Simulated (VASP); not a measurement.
# SiAsPb (P4/nmm) in VASP: further runs

Runs on SiAsPb. Level: PBE. Tasks: relaxation of cell and atoms.

Program: VASP 6.6.1. These are calculated values, not measurements. Logs are shortened: lines on timing, memory, paths and dates and some standing lists are left out, and cuts for length are marked.

**1. The cell of the first run**

The structure is tetragonal, space group P4/nmm (No. 129). The conventional cell has a = 3.774 Å, b = 3.774 Å, c = 8.475 Å, α = 90.00°, β = 90.00°, γ = 90.00°. Within 3.5 Å of Si (site symmetry -4m2) lie 4 Si at 2.67 Å and 4 Pb at 2.88 Å. Within 3.9 Å of As (site symmetry 4mm) lie 5 Pb at 2.90 to 2.99 Å and 8 As at 3.25 to 3.77 Å and 4 Si at 3.81 Å. Pb (site symmetry 4mm) has 4 Si at 2.88 Å and 5 As at 2.90 to 2.99 Å and 4 Pb at 3.77 Å within 3.8 Å.

**2. Relaxation of cell and atoms, PBE**

File INCAR:

```
PREC = Accurate
ENCUT = 600
EDIFF = 1E-6
ISMEAR = -1
SIGMA = 0.1
LREAL = False
LASPH = True
NELM = 100
ALGO = Normal
ISIF = 3
LWAVE = False
LCHARG = False
GGA = PE
IBRION = 2
NSW = 60
EDIFFG = -0.01
```

File KPOINTS:

```
regular mesh
0
Gamma
  5 5 2
```

File POSCAR:

```
SiAsPb
1.0
    3.7740220000      0.0000000000      0.0000000000
    0.0000000000      3.7740220000      0.0000000000
    0.0000000000      0.0000000000      8.4745610000
Si As Pb
2 2 2
Direct
    0.0000000000      0.0000000000      0.0000000000
    0.5000000000      0.5000000000      0.0000000000
    0.5000000000      0.0000000000      0.6090000000
    0.0000000000      0.5000000000      0.3910000000
    0.5000000000      0.0000000000      0.2560000000
    0.0000000000      0.5000000000      0.7440000000
```

Potentials or basis: VASP PAW PBE potentials, release 64 (Si, As, Pb_d).

Run with:

```sh
> cat potpaw_PBE.64/Si/POTCAR potpaw_PBE.64/As/POTCAR potpaw_PBE.64/Pb_d/POTCAR > POTCAR
> mpirun -np 1 vasp_std > vasp.out
```

OUTCAR:

```text
PREC = Accurate
   ENCUT = 600
   EDIFF = 1E-6
   ISMEAR = -1
   LREAL = False
   LASPH = True
   NELM = 100
   ISIF = 3
   GGA = PE
   IBRION = 2
   NSW = 60
   EDIFFG = -0.01

 ion  position               nearest neighbor table
   1  0.000  0.000  0.000-   2 2.67   2 2.67   2 2.67   2 2.67   6 2.88   6 2.88   5 2.88   5 2.88

   2  0.500  0.500  0.000-   1 2.67   1 2.67   1 2.67   1 2.67   5 2.88   6 2.88   6 2.88   5 2.88

   3  0.500  0.000  0.609-   6 2.90   6 2.90   6 2.90   6 2.90   5 2.99
   4  0.000  0.500  0.391-   5 2.90   5 2.90   5 2.90   5 2.90   6 2.99
   5  0.500  0.000  0.256-   1 2.88   2 2.88   2 2.88   1 2.88   4 2.90   4 2.90   4 2.90   4 2.90
                             3 2.99
   6  0.000  0.500  0.744-   1 2.88   2 2.88   1 2.88   2 2.88   3 2.90   3 2.90   3 2.90   3 2.90
                             4 2.99

  LATTYP: Found a simple tetragonal cell.
 ALAT       =     3.7740220000
 C/A-ratio  =     2.2454985689

  Lattice vectors:

 A1 = (   3.7740220000,   0.0000000000,   0.0000000000)
 A2 = (   0.0000000000,   3.7740220000,   0.0000000000)
 A3 = (   0.0000000000,   0.0000000000,   8.4745610000)

Analysis of symmetry for initial positions (statically):
=====================================================================
 Subroutine PRICEL returns:
 Original cell was already a primitive cell.

 Routine SETGRP: Setting up the symmetry group for a
 simple tetragonal supercell.

 Subroutine GETGRP returns: Found 16 space group operations
 (whereof  8 operations were pure point group operations)
 out of a pool of 16 trial point group operations.

The static configuration has the point symmetry D_2d.
 The point group associated with its full space group is D_4h.

Analysis of symmetry for dynamics (positions and initial velocities):
=====================================================================
 Subroutine PRICEL returns:
 Original cell was already a primitive cell.

 Routine SETGRP: Setting up the symmetry group for a
 simple tetragonal supercell.

 Subroutine GETGRP returns: Found 16 space group operations
 (whereof  8 operations were pure point group operations)
 out of a pool of 16 trial point group operations.

The dynamic configuration has the point symmetry D_2d.
 The point group associated with its full space group is D_4h.

 Subroutine INISYM returns: Found 16 space group operations
 (whereof  8 operations are pure point group operations),
 and found     1 'primitive' translations

----------------------------------------------------------------------------------------

                                     Primitive cell

  volume of cell :     120.7052

  direct lattice vectors                    reciprocal lattice vectors
     3.774022000  0.000000000  0.000000000     0.264969309  0.000000000  0.000000000
     0.000000000  3.774022000  0.000000000     0.000000000  0.264969309  0.000000000
     0.000000000  0.000000000  8.474561000     0.000000000  0.000000000  0.118000213

  length of vectors
     3.774022000  3.774022000  8.474561000     0.264969309  0.264969309  0.118000213

  position of ions in fractional coordinates (direct lattice)
     0.000000000  0.000000000  0.000000000
     0.500000000  0.500000000  0.000000000
     0.500000000  0.000000000  0.609000000
     0.000000000  0.500000000  0.391000000
     0.500000000  0.000000000  0.256000000
     0.000000000  0.500000000  0.744000000

  ion indices of the primitive-cell ions
   primitive index   ion index
                 1           1
                 2           2
                 3           3
                 4           4
                 5           5
                 6           6

----------------------------------------------------------------------------------------

 KPOINTS: regular mesh

Automatic generation of k-mesh.
 Grid dimensions read from file:
 generate k-points for:    5    5    2

 Generating k-lattice:

  Cartesian coordinates                     Fractional coordinates (reciprocal lattice)
     0.052993862  0.000000000  0.000000000     0.200000000  0.000000000  0.000000000
     0.000000000  0.052993862  0.000000000     0.000000000  0.200000000  0.000000000
     0.000000000  0.000000000  0.059000106     0.000000000  0.000000000  0.500000000

  Length of vectors
     0.052993862  0.052993862  0.059000106

  Shift w.r.t. Gamma in fractional coordinates (k-lattice)
     0.000000000  0.000000000  0.000000000

 Subroutine IBZKPT returns following result:
 ===========================================

 Found     12 irreducible k-points:

 Following reciprocal coordinates:
            Coordinates               Weight
  0.000000  0.000000  0.000000      1.000000
  0.200000  0.000000  0.000000      4.000000
  0.400000  0.000000  0.000000      4.000000
  0.200000  0.200000  0.000000      4.000000
  0.400000  0.200000  0.000000      8.000000
  0.400000  0.400000  0.000000      4.000000
  0.000000  0.000000  0.500000      1.000000
  0.200000  0.000000  0.500000      4.000000
  0.400000  0.000000  0.500000      4.000000
  0.200000  0.200000  0.500000      4.000000
  0.400000  0.200000  0.500000      8.000000
  0.400000  0.400000  0.500000      4.000000
   k-points           NKPTS =     12   k-points in BZ     NKDIM =     12   number of bands    NBANDS=     27
   number of dos      NEDOS =    301   number of ions     NIONS =      6
   total plane-waves  NPLWV =  63000
   dimension x,y,z NGX =    30 NGY =   30 NGZ =   70
   dimension x,y,z NGXF=    60 NGYF=   60 NGZF=  140
   ions per type =               2   2   2
   NGX,Y,Z   is equivalent  to a cutoff of  13.22, 13.22, 13.73 a.u.
   NGXF,Y,Z  is equivalent  to a cutoff of  26.43, 26.43, 27.46 a.u.
 SYSTEM =  unknown system
   PREC   = accura    normal or accurate (medium, high low for compatibility)
   ISTART =      0    job   : 0-new  1-cont  2-samecut
   ICHARG =      2    charge: 1-file 2-atom 10-const
   ISPIN  =      1    spin polarized calculation?
   LNONCOLLINEAR =      F non collinear calculations
   LSORBIT =      F    spin-orbit coupling
   LASPH  =      T    aspherical Exc in radial PAW
   ENCUT  =  600.0 eV  44.10 Ry    6.64 a.u.   7.54  7.54 16.93*2*pi/ulx,y,z
   NELM   =    100;   NELMIN=  2; NELMDL= -5     # of ELM steps
   EDIFF  = 0.1E-05   stopping-criterion for ELM
   LREAL  =      F    real-space projection
   EDIFFG = -.1E-01   stopping-criterion for IOM
   NSW    =     60    number of steps for IOM
   IBRION =      2    ionic relax: 0-MD 1-quasi-New 2-CG
   NFREE  =      1    steps in history (QN), initial steepest desc. (CG)
   ISIF   =      3    stress and relaxation
   ISYM   =      2    0-nonsym 1-usesym 2-fastsym
   POTIM  = 0.5000    time-step for ionic-motion
   TEBEG  =    0.0;   TEEND  =   0.0 temperature during run
   PSTRESS=    0.0 pullay stress
   NELECT =      46.0000    total number of electrons
   NUPDOWN=      -1.0000    fix difference up-down
   EMIN   =  10.00;   EMAX   =-10.00  energy-range for DOS
   EFERMI =   0.00;   METHOD = LEGACY
   ISMEAR =    -1;   SIGMA  =   0.10  broadening in eV -4-tet -1-fermi 0-gaus
   EFERMI_NEDOS =   21; number of points for ismear=-14 and -15
   IALGO  =     38    algorithm
   IMIX   =      4    mixing-type and parameters
     AMIX     =   0.40;   BMIX     =  1.00
     AMIX_MAG =   1.60;   BMIX_MAG =  1.00
  volume/ion in A,a.u.               =      20.12       135.76
  Fermi-wavevector in a.u.,A,eV,Ry     =   1.186913  2.242940 19.167365  1.408762
  Thomas-Fermi vector in A             =   2.323075
   LORBIT       =      0    0 simple, 1 ext, 2 COOP (PROOUT), +10 PAW based schemes
   GGA     = PE    functional components
   LHFCALC =     F    Hartree Fock is set to
   AEXX    =    0.0000 exact exchange contribution
   IVDW    =     0    specifies the selected vdW correction
   LEPSILON=     F    determine dielectric tensor
   LRPA    =     F    only Hartree local field effects (RPA)
 conjugate gradient relaxation of ions
 non-spin polarized calculation
  energy-cutoff  :      600.00
  volume of cell :      120.71
 maximum number of plane-waves:      4050
 NGX is ok and might be reduce to    30

--------------------------------------- Ionic step        1  -------------------------------------------

 number of electron      46.0000011 magnetization

 Free energy of the ion-electron system (eV)
  ---------------------------------------------------
  ext. energy  EPLUGINS =         0.00000000
  ---------------------------------------------------
  free energy    TOTEN  =       -23.50217786 eV

  energy without entropy =      -23.40482773  energy(sigma->0) =      -23.45350280

------------------------ aborting loop because EDIFF is reached ----------------------------------------

  FORCE on cell =-STRESS in cart. coord.  units (eV):
  Direction    XX          YY          ZZ          XY          YZ          ZX
  --------------------------------------------------------------------------------------
  -------------------------------------------------------------------------------------
  Total        7.0898096      7.0898096     14.4947900      0.0000000      0.0000000     -0.0000000
  in kB       94.1063844     94.1063844    192.3961795      0.0000000      0.0000000     -0.0000000
  external PRESSURE =     126.8696494 kB  Pullay stress =       0.0000000 kB
[... 101 lines left out ...]
  FREE ENERGIE OF THE ION-ELECTRON SYSTEM (eV)
  ---------------------------------------------------
  free  energy   TOTEN  =       -24.4158430201 eV

  energy  without entropy=      -24.3063729706  energy(sigma->0) =      -24.36110800

 E-fermi :   4.6445     XC(G=0):  -9.2320

 val. band max:        4.4980624102   @ k =   0.4000   0.2000   0.0000
 cond. band min:       4.7901220257   @ k =   0.4000   0.4000   0.0000
 fundamental gap:      0.2920596155
 Fermi energy:         4.6444718342

 k-point     1 :       0.0000    0.0000    0.0000
  band No.  band energies     occupation
      1     -12.5255      2.00000
      2     -12.5255      2.00000
      3     -12.4899      2.00000
      4     -12.4855      2.00000
      5     -12.3990      2.00000
      6     -12.3990      2.00000
[... 349 lines left out ...]
     26       4.4397      1.77141
     27       5.2628      0.00412

 E-fermi :   6.0368     XC(G=0):  -9.8607

 val. band max:        5.9340301141   @ k =   0.4000   0.0000   0.5000
 cond. band min:       6.2468765933   @ k =   0.2000   0.2000   0.0000
 fundamental gap:      0.3128464792
 Fermi energy:         6.0367801413

 k-point     1 :       0.0000    0.0000    0.0000
  band No.  band energies     occupation
      1     -11.2330      2.00000
      2     -11.2329      2.00000
      3     -11.1628      2.00000
      4     -11.1514      2.00000
      5     -11.0498      2.00000
      6     -11.0498      2.00000
[... 349 lines left out ...]
     26       5.7422      1.90008
     27       6.8356      0.00068

[... ionic steps 4 to 27 ...]

--------------------------------------- Ionic step       28  -------------------------------------------

 number of electron      46.0000012 magnetization

------------------------ aborting loop because EDIFF is reached ----------------------------------------
[... 75 lines left out ...]
--------------------------------------- Ionic step       30  -------------------------------------------

 number of electron      46.0000012 magnetization

 Free energy of the ion-electron system (eV)
  ---------------------------------------------------
  ext. energy  EPLUGINS =         0.00000000
  ---------------------------------------------------
  free energy    TOTEN  =       -25.91634280 eV

  energy without entropy =      -25.82783465  energy(sigma->0) =      -25.87208873

 E-fermi :   6.5751     XC(G=0): -10.0957

 val. band max:        6.5630806788   @ k =   0.4000   0.0000   0.0000
 cond. band min:       6.5762993375   @ k =   0.4000   0.4000   0.5000
 fundamental gap:      0.0132186587
 Fermi energy:         6.5751171131

 k-point     1 :       0.0000    0.0000    0.0000
  band No.  band energies     occupation
      1     -10.6659      2.00000
      2     -10.6653      2.00000
      3     -10.5821      2.00000
      4     -10.5662      2.00000
      5     -10.4733      2.00000
      6     -10.4733      2.00000
[... 382 lines left out ...]
  FREE ENERGIE OF THE ION-ELECTRON SYSTEM (eV)
  ---------------------------------------------------
  free  energy   TOTEN  =       -25.9163427980 eV

  energy  without entropy=      -25.8278346540  energy(sigma->0) =      -25.87208873

 reached required accuracy - stopping structural energy minimisation
```

Run time: 8.2 min. Hardware: 1 thread of AMD EPYC 9R45 (Zen 5), shared host; peak memory 0.25 GiB.

What came out:

```
Free energy                           : -25.9163 eV
Relaxed volume                        : 23.37 Å³/atom
Relaxed cell                          : a = 3.608 Å, b = 3.608 Å, c = 10.772 Å, α = 90.00°, β = 90.00°, γ = 90.00°
Space group after relaxing (to 0.1 Å) : P4/nmm (No. 129)
Energy gained by relaxing             : 402.4 meV/atom
Ionic steps                           : 30
Pressure after relaxing               : 0.0 GPa
Largest force after relaxing          : 0.009 eV/Å
Band gap on the k mesh                : zero (bands 23 and 24 overlap by 2.47 eV)
```

Forces in eV/Å, atoms in the order of the input:
```
Si   0.000  0.000  0.000
Si   0.000  0.000  0.000
As   0.000  0.000 -0.005
As   0.000  0.000  0.005
Pb   0.000  0.000  0.009
Pb   0.000  0.000 -0.009
```

Step by step:
```tsv
step	energy change (eV)	largest force (eV/Å)	pressure (GPa)	volume (Å³)
1	0.0000	0.8953	12.69	120.71
2	-0.8465	0.5594	-3.73	150.58
3	-0.9137	0.6322	-1.21	142.92
4	-1.0793	0.6597	-0.81	141.40
5	-1.4180	0.8158	1.25	136.07
6	-1.5485	0.7439	-0.59	140.09
7	-1.6432	1.0009	-2.13	144.35
8	-1.8431	1.1399	-4.32	152.87
9	-1.4025	0.7111	-5.38	169.90
10	-1.9454	0.8811	-4.56	155.06
11	-1.9894	0.7487	-4.41	155.07
12	-2.0609	0.4002	-3.96	155.08
13	-2.0674	0.3793	-3.71	155.07
14	-2.1130	0.4066	-3.26	153.25
15	-2.2157	0.4932	-1.73	147.85
16	-2.2478	0.6762	2.12	137.41
17	-2.2647	0.6068	0.53	141.34
18	-2.2841	0.5863	0.46	141.20
19	-2.3303	0.5195	0.29	140.75
20	-2.3603	0.3859	0.27	139.73
21	-2.3872	0.2540	-0.07	140.21
22	-2.4081	0.1210	-0.57	141.14
23	-2.4082	0.1319	-0.61	141.22
24	-2.4120	0.0446	0.44	139.05
25	-2.4128	0.0718	0.13	139.69
26	-2.4137	0.0480	0.08	139.93
27	-2.4141	0.0175	-0.03	140.39
28	-2.4141	0.0141	-0.02	140.27
29	-2.4141	0.0162	-0.01	140.25
30	-2.4142	0.0094	0.01	140.23
```

Final structure:
```xyz
6
Lattice="3.6081 0.0000 0.0000 0.0000 3.6081 0.0000 0.0000 0.0000 10.7720" Properties=species:S:1:pos:R:3 pbc="T T T"
Si    0.0000    0.0000    0.0000
Si    1.8040    1.8040    0.0000
As    1.8040    0.0000    5.8394
As    0.0000    1.8040    4.9326
Pb    1.8040    0.0000    2.5595
Pb    0.0000    1.8040    8.2125
```

Levels at points of the mesh, in eV from the Fermi level:
```tsv
k point	band 19	band 20	band 21	band 22	band 23	band 24	band 25	band 26
(0.00, 0.00, 0.00)	-1.63	-1.63	-0.86	-0.28	-0.19	1.88	2.38	2.55
(0.00, 0.00, 0.50)	-2.38	-1.66	-1.66	-0.86	0.47	2.28	3.13	3.13
```

Caveat: the k points lie up to 0.35 Å⁻¹ apart in the final cell, too coarse for converged energies and pressures of a metal; the volume moved by over 15 % at a fixed basis, so the end points are rough; spin-orbit coupling is left out, which moves the levels of the heavy elements.

(Part 1 of 2 ends here.)

The gap in the log of VASP goes by the Fermi energy; the results here count the filled bands.